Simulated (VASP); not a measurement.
# BP (I4cm) in VASP: further runs, part 2 of 2

VASP 6.6.1.

## (3) Single point, PBE

This run uses another cell than the first one, of 13.24 Å³/atom.

Contents of INCAR:

```
SYSTEM = BP
PREC = Accurate
ENCUT = 520
EDIFF = 1E-6
ISMEAR = 0
SIGMA = 0.02
LREAL = .False.
LASPH = .True.
NELM = 60
ALGO = Normal
ISIF = 2
LWAVE = .False.
LCHARG = .False.
GGA = PE
NBANDS = 26
```

Contents of KPOINTS:

```
regular mesh
0
Gamma
  8 8 8
  0 0 0
```

Contents of POSCAR:

```
BP
1.0
   -3.1533709670      3.1533709670      2.6621911955
    3.1533709670     -3.1533709670      2.6621911955
    3.1533709670      3.1533709670     -2.6621911955
B P
4 4
Direct
    0.5388659667      0.0388659667      0.2056173236
    0.8332486431      0.3332486431      0.7943826764
    0.0388659667      0.8332486431      0.5000000000
    0.3332486431      0.5388659667      0.5000000000
    0.6646929028      0.4631924874      0.5000000000
    0.9631924874      0.1646929028      0.5000000000
    0.1646929028      0.6646929028      0.2015004154
    0.4631924874      0.9631924874      0.7984995846
```

Potentials or basis: VASP PAW PBE potentials, release 64 (B, P).

Launch:

```console
$ cat potpaw_PBE.64/B/POTCAR potpaw_PBE.64/P/POTCAR > POTCAR
$ mpirun -np 1 vasp_std > vasp.out
```

It took 3.5 min on 1 thread of Oxide Virtual Turin-like, shared host; peak memory 0.27 GiB.

The run converged. Its results:

- Free energy: -50.1960 eV
- Pressure: -0.2 GPa
- Largest force: 0.006 eV/Å
- Band gap on the k mesh: 1.24 eV (least direct gap 1.59 eV)

Forces on the atoms (eV/Å):
```
B    0.000  0.000 -0.002
B    0.000  0.000 -0.002
B    0.000  0.000 -0.002
B    0.000  0.000 -0.002
P   -0.004  0.004  0.002
P    0.004 -0.004  0.002
P    0.004  0.004  0.002
P   -0.004 -0.004  0.002
```

Levels at points of the mesh, in eV from the valence-band top:
```tsv
k point	band 13	band 14	band 15	band 16	band 17	band 18	band 19	band 20
(0.00, 0.00, 0.00)	-2.41	-0.40	-0.08	-0.08	1.59	1.80	1.80	3.38
(0.50, 0.00, 0.00)	-3.27	-3.27	-2.22	-2.22	2.70	2.70	3.53	3.53
(0.50, 0.50, 0.00)	-2.76	-2.41	-1.85	-0.95	1.70	2.83	3.14	3.96
(0.50, 0.50, 0.50)	-3.00	-2.18	-2.18	0.00	1.74	2.77	3.14	3.48
```

A k mesh can miss the band edges.

## (4) Relaxation of cell and atoms, PBE

This run uses another cell than the first one, of 13.22 Å³/atom.

Contents of INCAR:

```
  ALGO = Normal
  EDIFF = 1E-6
  EDIFFG = -0.01
  ENCUT = 600
  GGA = PE
  IBRION = 2
  ISIF = 3
  ISMEAR = 0
  LASPH = True
  LCHARG = False
  LREAL = False
  LWAVE = False
  NELM = 80
  NSW = 100
  PREC = Accurate
  SIGMA = 0.02
```

Contents of KPOINTS:

```
k-points
0
Gamma
  8 8 8
```

Contents of POSCAR:

```
BP
1.0
   -3.1515092215      3.1515092215      2.6613773540
    3.1515092215     -3.1515092215      2.6613773540
    3.1515092215      3.1515092215     -2.6613773540
B P
4 4
Direct
    0.5388787224      0.0388787224      0.2055781179
    0.8333006044      0.3333006044      0.7944218821
    0.0388787224      0.8333006044      0.5000000000
    0.3333006044      0.5388787224      0.5000000000
    0.6646626595      0.4631580137      0.5000000000
    0.9631580137      0.1646626595      0.5000000000
    0.1646626595      0.6646626595      0.2015046459
    0.4631580137      0.9631580137      0.7984953541
```

Potentials or basis: VASP PAW PBE potentials, release 64 (B, P).

Launch:

```console
$ cat potpaw_PBE.64/B/POTCAR potpaw_PBE.64/P/POTCAR > POTCAR
$ mpirun -np 1 vasp_std > vasp.out
```

OUTCAR:

```text
EDIFF = 1E-6
   EDIFFG = -0.01
   ENCUT = 600
   GGA = PE
   IBRION = 2
   ISIF = 3
   ISMEAR = 0
   LASPH = True
   LREAL = False
   NELM = 80
   NSW = 100
   PREC = Accurate

 ion  position               nearest neighbor table
   1  0.539  0.039  0.206-   8 1.94   7 1.98   5 1.99   6 1.99
   2  0.833  0.333  0.794-   7 1.94   8 1.98   5 1.99   6 1.99
   3  0.039  0.833  0.500-   6 1.94   5 1.98   7 1.99   8 1.99
   4  0.333  0.539  0.500-   5 1.94   6 1.98   7 1.99   8 1.99
   5  0.665  0.463  0.500-   4 1.94   3 1.98   1 1.99   2 1.99   6 2.66
   6  0.963  0.165  0.500-   3 1.94   4 1.98   1 1.99   2 1.99   5 2.66
   7  0.165  0.665  0.202-   2 1.94   1 1.98   3 1.99   4 1.99   8 2.66
   8  0.463  0.963  0.798-   1 1.94   2 1.98   3 1.99   4 1.99   7 2.66

  LATTYP: Found a body centered tetragonal cell.
 ALAT       =     6.3030184430
 C/A-ratio  =     0.8444770956

  Lattice vectors:

[... 285 lines left out ...]

  energy without entropy =      -50.20179733  energy(sigma->0) =      -50.20179733

 E-fermi :   6.2275     XC(G=0): -10.0766

 val. band max:        6.1443177748   @ k =   0.5000   0.5000   0.5000
 cond. band min:       7.3843115124   @ k =  -0.2500   0.2500   0.0000
 fundamental gap:      1.2399937376
 Fermi energy:         6.2274823827

 k-point     1 :       0.0000    0.0000    0.0000
  band No.  band energies     occupation
      1      -9.3176      2.00000
      2      -5.2959      2.00000
      3      -3.7764      2.00000
      4      -3.7764      2.00000
      5      -2.9517      2.00000
      6      -1.4868      2.00000
[... 565 lines left out ...]
     20       9.5505      0.00000
     21      10.6081      0.00000

 [... further k-points ...]

------------------------ aborting loop because EDIFF is reached ----------------------------------------

  FORCE on cell =-STRESS in cart. coord.  units (eV):
  Direction    XX          YY          ZZ          XY          YZ          ZX
  --------------------------------------------------------------------------------------
  -------------------------------------------------------------------------------------
  Total       -0.0080874     -0.0080874      0.0198809      0.0000000     -0.0000000      0.0000000
  in kB       -0.1225569     -0.1225569      0.3012754      0.0000000     -0.0000000      0.0000000
  external PRESSURE =       0.0187205 kB  Pullay stress =       0.0000000 kB
[... 23 lines left out ...]
  FREE ENERGIE OF THE ION-ELECTRON SYSTEM (eV)
  ---------------------------------------------------
  free  energy   TOTEN  =       -50.2017973311 eV

  energy  without entropy=      -50.2017973311  energy(sigma->0) =      -50.20179733

 reached required accuracy - stopping structural energy minimisation
```

OSZICAR:

```text
N       E                     dE             d eps       ncg     rms          rms(c)
DAV:   1     0.127111596271E+03    0.12711E+03   -0.15377E+04  2478   0.150E+03
DAV:   2    -0.441824760097E+02   -0.17129E+03   -0.16191E+03  3402   0.236E+02
DAV:   3    -0.529565218161E+02   -0.87740E+01   -0.86635E+01  3146   0.544E+01
[... 16 lines left out ...]
DAV:   4    -0.502017802386E+02    0.95204E-06   -0.37125E-06  2951   0.119E-02
   2 F= -.50201780E+02 E0= -.50201780E+02  d E =0.178787E-05
       N       E                     dE             d eps       ncg     rms          rms(c)
DAV:   1    -0.502017965598E+02   -0.15369E-04   -0.68022E-04  2873   0.158E-01    0.184E-02
DAV:   2    -0.502017981872E+02   -0.16274E-05   -0.34359E-05  3046   0.365E-02    0.632E-03
DAV:   3    -0.502017973311E+02    0.85610E-06   -0.84205E-07  1929   0.698E-03
   3 F= -.50201797E+02 E0= -.50201797E+02  d E =-.153046E-04
```

It took 5.4 min on 1 thread of Oxide Virtual Turin-like, shared host; peak memory 0.3 GiB.

What came out:

- Free energy: -50.2018 eV
- Energy gained by relaxing: 0.0 meV/atom
- Ionic steps: 3
- Pressure after relaxing: 0.0 GPa
- Band gap on the k mesh: 1.24 eV (least direct gap 1.59 eV)

Final structure:
```xyz
8
Lattice="-3.1516 3.1516 2.6611 3.1516 -3.1516 2.6611 3.1516 3.1516 -2.6611" Properties=species:S:1:pos:R:3 pbc="T T T"
B    -0.9279    2.2237    0.9902
B     0.9279    4.0795    0.9902
B     4.0795   -0.9279    0.9902
B     2.2237    0.9279    0.9902
P     0.9406    2.2109    1.6710
P    -0.9406    4.0922    1.6710
P     2.2109   -0.9406    1.6710
P     4.0922    0.9406    1.6710
```

A k mesh can miss the band edges.

## (5) Summary

| task | cell | k mesh | cutoff (eV) | smearing | gap on the mesh (eV) | pressure (GPa) | relaxed volume (Å³/atom) | largest force (eV/Å) |
| --- | --- | --- | --- | --- | --- | --- | --- | --- |
| relaxation of cell and atoms | relaxed from a = 5.004 Å, angles 104.7, 104.7, 119.5°, 8 atoms, atomic positions A | 4 × 4 × 4 | 600 | gaussian 0.1 eV | 1.25 | 0.0 | 13.21 | 0.02 |
| single point | a = 5.194 Å, angles 105.2, 105.2, 118.3°, 8 atoms, atomic positions B | 8 × 8 × 8 | 520 | gaussian 0.02 eV | 1.24 | -0.2 | - | 0.01 |
| relaxation of cell and atoms | relaxed from a = 5.191 Å, angles 105.2, 105.2, 118.3°, 8 atoms, atomic positions B | 8 × 8 × 8 | 600 | gaussian 0.02 eV | 1.24 | 0.0 | 13.22 | - |

Alike in all rows: level PBE; potentials or basis VASP PAW PBE potentials, release 64 (B, P); no spin polarisation.

Absolute energies hang on the potentials; compare differences alone.
